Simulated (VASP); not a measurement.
## Mo: electric field gradients with PBE

The system is Mo.

```
CELL_PARAMETERS angstrom
-1.60372 1.60372 1.58002
1.60372 -1.60372 1.58002
1.55632 1.55632 -1.58002
ATOMIC_POSITIONS crystal
Mo 0.00000 0.00000 0.00000
```

This cell differs from its parent crystal: xy shear strain of -3 %.

| Quantity | Value |
| --- | --- |
| Program | VASP 6.6.1 |
| Task | electric field gradients |
| Functional | PBE |
| Potentials or basis | VASP PAW PBE potentials, release 64 (Mo_sv) |
| Cutoff | 520 eV |
| k mesh | 16 × 16 × 16 |
| Occupations | fermi-dirac, width 0.03 eV |
| Spin | no spin polarisation |
| Dipole correction | no |
| Further INCAR settings | ALGO = Normal; EDIFF = 1e-08; NBANDS = 13 |

```
Pressure                                : 0.7 GPa
Band gap on the k mesh                  : zero (bands 7 and 8 overlap by 4.88 eV)
Largest electric field gradient by atom : Mo +3.9 V/Å²
```

Stress tensor (GPa, compression positive):
```
0.64 3.24 0.00
3.24 0.64 0.00
0.00 0.00 0.78
```

Levels at points of the mesh, in eV from the Fermi level:
```
           k point  band 4  band 5  band 6  band 7  band 8  band 9  band 10  band 11
(0.00, 0.00, 0.00)  -34.52   -7.20   -1.58   -1.37   -1.11    1.65     1.68    14.56
(0.50, 0.00, 0.00)  -34.57   -5.27   -3.36    1.59    1.68    2.29     4.67    11.52
(0.50, 0.50, 0.00)  -34.54   -5.25   -3.44    1.35    1.83    2.49     4.53    11.15
(0.00, 0.00, 0.50)  -34.60   -5.29   -3.28    1.54    1.84    2.09     4.86    11.73
(0.50, 0.50, 0.50)  -35.44   -5.37   -5.36    3.67    3.93    4.20     8.82     8.99
```

Electric field gradients, principal values (V/Å²):
| atom | least | middle | greatest (by size) |
| --- | --- | --- | --- |
| 1 Mo | -0.278 | -3.639 | 3.918 |

Wall time 2.4 min on 1 thread of Intel Xeon 8259CL, on a shared host, peak memory 0.23 GiB.

Caveat: the cell differs from its parent crystal (xy shear strain of -3 %); without QUAD_EFG the Cq values of the log hold for a quadrupole moment of 1 mb, not for the nuclei.
